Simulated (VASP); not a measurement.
PbI2, 3 atoms in the cell. It takes space group P-3m1 (No. 164, trigonal). The conventional cell has a = 4.566 Å, b = 4.566 Å, c = 7.041 Å, α = 90.00°, β = 90.00°, γ = 120.00°. Within 4.3 Å of Pb (site symmetry -3m) lie 6 I at 3.24 Å. I (site symmetry 3m) has 3 Pb at 3.24 Å and 3 I at 4.21 Å within 4.3 Å. 

| Quantity | Value |
| --- | --- |
| Program | VASP 6.6.1 |
| Task | single point |
| Functional | HSE06 |
| Potentials or basis | VASP PAW PBE potentials, release 64 (Pb_d, I) |
| Cutoff | 400 eV |
| k mesh | 6 × 6 × 2 |
| Occupations | gaussian, width 0.01 eV |
| Spin | no spin polarisation |
| Dipole correction | no |
| Grid for exact exchange (PRECFOCK) | Normal |
| Further INCAR settings | ALGO = Normal; EDIFF = 1e-06; NBANDS = 21 |
| Share of exact exchange | 0.25 |
| Screening parameter | 0.2079 1/Å |

Potentials or basis: VASP PAW PBE potentials, release 64 (Pb_d, I).

The run is started by

```sh
$ cat potpaw_PBE.64/Pb_d/POTCAR potpaw_PBE.64/I/POTCAR > POTCAR
$ cp INCAR.step1 INCAR
$ mpirun -np 1 vasp_std > vasp.out
$ cp INCAR.step2 INCAR
$ mpirun -np 1 vasp_std > vasp.out
```

Hardware: 1 thread of Oxide Virtual Turin-like Processor (shared host).

Estimate the wall time of this run.

Wall time 79 min on 1 thread of Oxide Virtual Turin-like Processor (shared host), peak memory 0.3 GiB. Counts: k points 14.
